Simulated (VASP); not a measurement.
# CmTe (F-43m) in VASP: a series of runs, part 2 of 2

VASP 6.6.1. The steps go on from the part before.

### 3 Single point, PBE+U, collinear spin

This run uses another cell than the first one, of 48.29 Å³/atom.

INCAR reads:

```
PREC = Accurate ; ENCUT = 520
EDIFF = 1E-6 ; ISMEAR = 0
SIGMA = 0.05 ; LREAL = F
LASPH = T ; NELM = 150
ALGO = Normal ; ISIF = 2
LWAVE = F ; LCHARG = F
ISPIN = 2 ; MAGMOM = 7 0
LORBIT = 11 ; LMAXMIX = 6
LDAU = T ; LDAUTYPE = 2
LDAUL = 3 -1 ; LDAUU = 4 0
LDAUJ = 0 0 ; LDAUPRINT = 1
GGA = PE ; NBANDS = 23
```

KPOINTS reads:

```
Automatic mesh
0
Gamma
  4 4 4
```

POSCAR reads:

```
CmTe
1.0
    0.0000000000      3.6416013564      3.6416013564
    3.6416013564      0.0000000000      3.6416013564
    3.6416013564      3.6416013564      0.0000000000
Cm Te
1 1
Direct
    0.0000000000      0.0000000000      0.0000000000
    0.2500000000      0.2500000000      0.2500000000
```

Potentials or basis: VASP PAW PBE potentials, release 64 (Cm, Te).

Started as:

```
$ cat potpaw_PBE.64/Cm/POTCAR potpaw_PBE.64/Te/POTCAR > POTCAR
$ mpirun -np 1 vasp_std > vasp.out
```

OUTCAR:

```text
PREC = Accurate
   ENCUT = 520
   EDIFF = 1E-6
   ISMEAR = 0
   LREAL = F
   LASPH = T
   NELM = 150
   ISIF = 2
   ISPIN = 2
   LORBIT = 11
   GGA = PE

 ion  position               nearest neighbor table
   1  0.000  0.000  0.000-   2 3.15   2 3.15   2 3.15   2 3.15
   2  0.250  0.250  0.250-   1 3.15   1 3.15   1 3.15   1 3.15

  LATTYP: Found a face centered cubic cell.
 ALAT       =     7.2832027128

  Lattice vectors:

 A1 = (   0.0000000000,   3.6416013564,   3.6416013564)
 A2 = (   3.6416013564,   0.0000000000,   3.6416013564)
[... 656 lines left out ...]

 VOLUME and BASIS-vectors are now :
 -----------------------------------------------------------------------------
  energy-cutoff  :      520.00
  volume of cell :       96.58
      direct lattice vectors                 reciprocal lattice vectors
     0.000000000  3.641601356  3.641601356    -0.137302234  0.137302234  0.137302234
     3.641601356  0.000000000  3.641601356     0.137302234 -0.137302234  0.137302234
     3.641601356  3.641601356  0.000000000     0.137302234  0.137302234 -0.137302234

 POSITION                                       TOTAL-FORCE (eV/Angst)
 -----------------------------------------------------------------------------------
      0.00000      0.00000      0.00000         0.000000     -0.000000      0.000000
      1.82080      1.82080      1.82080        -0.000000      0.000000     -0.000000
 -----------------------------------------------------------------------------------
    total drift:                                0.000000      0.000000      0.000000

  FREE ENERGIE OF THE ION-ELECTRON SYSTEM (eV)
  ---------------------------------------------------
  free  energy   TOTEN  =       -21.7763389754 eV

  energy  without entropy=      -21.7723813252  energy(sigma->0) =      -21.77436015

 total charge

# of ion       s       p       d       f       tot
--------------------------------------------------
    1        2.166   6.198   0.689   6.957  16.010
    2        1.341   2.081   0.024   0.000   3.446
--------------------------------------------------
tot          3.507   8.279   0.713   6.957  19.456

 magnetization (x)

# of ion       s       p       d       f       tot
--------------------------------------------------
    1        0.049  -0.103   0.394   6.896   7.237
    2       -0.010  -0.099   0.020   0.000  -0.088
--------------------------------------------------
tot          0.040  -0.202   0.414   6.896   7.149
```

OSZICAR:

```text
N       E                     dE             d eps       ncg     rms          rms(c)
DAV:   1     0.183266311558E+03    0.18327E+03   -0.97044E+03   736   0.103E+03
[... 13 lines left out ...]
DAV:  61    -0.217765975047E+02    0.13452E-03   -0.14504E-04   902   0.106E-01    0.161E-01
DAV:  62    -0.217765048824E+02    0.92622E-04   -0.16577E-04  1150   0.979E-02    0.121E-01
DAV:  63    -0.217764358367E+02    0.69046E-04   -0.90880E-05   907   0.786E-02    0.120E-01
DAV:  64    -0.217763669212E+02    0.68915E-04   -0.13415E-04   956   0.946E-02    0.117E-01
DAV:  65    -0.217763479120E+02    0.19009E-04   -0.64943E-05  1149   0.596E-02    0.803E-02
DAV:  66    -0.217763384334E+02    0.94786E-05   -0.67023E-05   933   0.696E-02    0.608E-02
DAV:  67    -0.217763389754E+02   -0.54195E-06   -0.88132E-06  1042   0.139E-02
   1 F= -.21776339E+02 E0= -.21774360E+02  d E =-.395765E-02  mag=     7.9706
```

Wall time 2.3 min (1 thread of Intel Xeon 6975P-C (Granite Rapids), shared host); peak memory 0.31 GiB.

Results:

```yaml
Free_energy: -21.7763 eV
Pressure: -2.5 GPa
Band_gap_on_the_k_mesh: zero (filled and empty bands overlap)
Net_moment: 7.97 μB per cell
Site_moments: Cm +7.24; Te -0.09 μB
Valence_electrons_inside_the_program's_atomic_spheres: Cm 16.01; Te 3.45
```

Eigenvalues of the final occupation matrices:
```csv
site,spin,trace,eigenvalues
site 1 f,1,6.94,0.99 0.99 0.99 0.99 0.99 0.99 0.99
site 1 f,2,0.03,0.00 0.00 0.00 0.00 0.00 0.00 0.01
```

Caveat: the k points lie up to 0.37 Å⁻¹ apart, too coarse for converged energies and pressures of a metal; the magnetic or orbital state may not be the lowest; spin-orbit coupling is left out, which moves the levels of the heavy elements; the U is typed as a test and isn't derived for this compound.

### 4 Single point, PBE+U, collinear spin

INCAR reads:

```
SYSTEM = CmTe
PREC = Accurate
ENCUT = 520
EDIFF = 1E-6
ISMEAR = 0
SIGMA = 0.05
LREAL = .False.
LASPH = .True.
NELM = 150
ALGO = Fast
ISIF = 2
LWAVE = .False.
LCHARG = .False.
ISPIN = 2
MAGMOM = 7.88 0
LORBIT = 11
LMAXMIX = 6
LDAU = .True.
LDAUTYPE = 2
LDAUL = 3 -1
LDAUU = 4 0
LDAUJ = 0 0
LDAUPRINT = 1
GGA = PE
NBANDS = 23
```

KPOINTS reads:

```
regular mesh
0
Gamma
  8 8 8
  0 0 0
```

POSCAR reads:

```
CmTe
1.0
    0.0000000000      3.5323220733      3.5323220733
    3.5323220733      0.0000000000      3.5323220733
    3.5323220733      3.5323220733      0.0000000000
Cm Te
1 1
Direct
    0.0000000000      0.0000000000      0.0000000000
    0.2500000000      0.2500000000      0.2500000000
```

Started as:

```
$ cat potpaw_PBE.64/Cm/POTCAR potpaw_PBE.64/Te/POTCAR > POTCAR
$ mpirun -np 1 vasp_std > vasp.out
```

It took 2.3 min on 1 thread of Intel Xeon 6975P-C (Granite Rapids), shared host; peak memory 0.36 GiB.

The run converged. Its results:

- Free energy: -21.8630 eV
- Pressure: 0.0 GPa
- Band gap on the k mesh: zero (filled and empty bands overlap)
- Net moment: 7.99 μB per cell
- Site moments: Cm +7.25; Te -0.08 μB
- Valence electrons inside the program's atomic spheres: Cm 16.09; Te 3.49

Levels at points of the mesh, in eV from the Fermi level:
Spin up:
```tsv
k point	band 13	band 14	band 15	band 16	band 17	band 18	band 19	band 20
(0.00, 0.00, 0.00)	-3.95	-3.95	-3.95	-1.07	0.32	0.32	3.48	3.48
(0.50, 0.00, 0.00)	-4.84	-3.69	-3.69	0.06	0.62	0.62	1.35	1.92
(0.50, 0.50, 0.00)	-5.11	-3.31	-3.31	-1.12	-0.26	1.18	1.30	1.30
```
Spin down:
```tsv
k point	band 4	band 5	band 6	band 7	band 8	band 9	band 10	band 11	band 12	band 13
(0.00, 0.00, 0.00)	-20.65	-12.41	-3.70	-3.70	-3.70	-0.35	1.35	1.35	1.35	1.45
(0.50, 0.00, 0.00)	-20.66	-11.98	-4.48	-3.48	-3.48	0.80	1.08	1.19	1.19	1.41
(0.50, 0.50, 0.00)	-20.68	-11.82	-4.86	-3.19	-3.19	0.16	0.66	1.25	1.30	1.30
```

Eigenvalues of the final occupation matrices:
| site | spin | trace | eigenvalues |
| --- | --- | --- | --- |
| site 1 f | 1 | 6.94 | 0.99 0.99 0.99 0.99 0.99 0.99 0.99 |
| site 1 f | 2 | 0.04 | 0.00 0.00 0.00 0.00 0.00 0.00 0.01 |

Caveat: the magnetic or orbital state may not be the lowest; spin-orbit coupling is left out, which moves the levels of the heavy elements; the U is typed as a test and isn't derived for this compound.
